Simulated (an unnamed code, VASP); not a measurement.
Two plane-wave programs on MoS2

POSCAR

```
MoS2
1.0
    3.1724515316      0.0000000000      0.0000000000
   -1.5862257658      2.7474236186      0.0000000000
    0.0000000000      0.0000000000     19.1113825100
S Mo
2 1
Direct
    0.6666666667      0.3333333333      0.4185987066
    0.6666666667      0.3333333333      0.5814012934
    0.3333333333      0.6666666667      0.5000000000
```

INCAR.step1

```
ALGO     = Normal         # electronic algorithm
DIPOL    = 0.5 0.5 0.500
EDIFF    = 1E-5           # SCF threshold, eV
ENCUT    = 400            # plane-wave cutoff, eV
GGA      = PE             # functional
GGA_COMPAT= F            
IDIPOL   = 3            
ISIF     = 2              # what is computed and relaxed
ISMEAR   = 0              # smearing method
LASPH    = T              # aspherical terms in the spheres
LCHARG   = F              # write CHGCAR
LDIPOL   = T            
LREAL    = F              # projectors in reciprocal space
LWAVE    = T              # write WAVECAR
NBANDS   = 20             # bands
NELM     = 120            # most SCF steps
NELMDL   = -8           
PREC     = Accurate       # precision mode
SIGMA    = 0.03           # smearing width, eV
```

INCAR.step2

```
ALGO     = Normal         # electronic algorithm
DIPOL    = 0.5 0.5 0.500
EDIFF    = 1E-6           # SCF threshold, eV
ENCUT    = 400            # plane-wave cutoff, eV
GGA      = PE             # functional
GGA_COMPAT= F            
HFSCREEN = 0.2079         # screening, 1/A
IDIPOL   = 3            
ISIF     = 2              # what is computed and relaxed
ISMEAR   = 0              # smearing method
ISTART   = 1            
LASPH    = T              # aspherical terms in the spheres
LCHARG   = F              # write CHGCAR
LDIPOL   = T            
LHFCALC  = T              # exact exchange
LREAL    = F              # projectors in reciprocal space
LWAVE    = F              # write WAVECAR
NBANDS   = 20             # bands
NELM     = 120            # most SCF steps
PREC     = Accurate       # precision mode
PRECFOCK = Normal       
SIGMA    = 0.03           # smearing width, eV
```

File KPOINTS:

```
k-points
0
Gamma
  6 6 1
```

Input for the unnamed code:

```yaml
crystal:
  lattice:
    - [3.1724512042, 0.0, 0.0]
    - [-1.5862256021, 2.7474233351, 0.0]
    - [0.0, 0.0, 19.1113825313]
  atoms:
    - { symbol: S, position: [0.6666666667, 0.3333333333, 0.4185987061] }
    - { symbol: Mo, position: [0.3333333333, 0.6666666667, 0.5] }
    - { symbol: S, position: [0.6666666667, 0.3333333333, 0.5814012939] }
basis:
  ecutwfc: 420
kpoints:
  mp_grid: { grid: [6, 6, 1] }
hamiltonian:
  xc: hse06
  pseudopotentials: { kind: paw, paw: { folder: soft_1 } }
scf:
  occupations: { method: gaussian, width: 0.03 }
  n_extra_bands: 7
  max_iter: 160
output:
  eigenvalues: true
efield:
  axis: 3
  dipole_correction: true
```

Alike in both runs: task single point; functional HSE06; k mesh 6 × 6 × 1; occupations gaussian, width 0.03 eV; no spin polarisation.

|  | VASP | unnamed code |
| --- | --- | --- |
| version | VASP 6.6.1 | unnamed code |
| potentials or method | VASP PAW PBE potentials, release 64 (S, Mo_sv) | scalar-relativistic, plane waves, PAW |
| plane-wave cutoff (eV) | 400 | 420 |
| valence electrons in the cell | 26 | 26 |

```tsv
	VASP	unnamed code	unnamed code less VASP
gap on the k mesh at the Fermi level (eV)	2.17	2.16	-0.002
least direct gap on the mesh (eV)	2.17	2.16	-0.002
```

Run times:

|  | unnamed code | VASP |
| --- | --- | --- |
| wall time | 14 s | not given |
| run on | 2 threads | 1 core |
| processor | Intel Xeon 6975P-C (Granite Rapids) | virtual AMD Turin |
| launch command | `dft run input.yaml --threads 2 --pin off --max-ram 5120MiB --backend cpu --events-out ev --progress --plain --runs-dir out` | `mpirun -np 1 vasp_std > vasp.out` |

Each run was timed once on a host shared with other jobs, which can slow it. A time includes anything else that the run computed. The unnamed code was a development build.
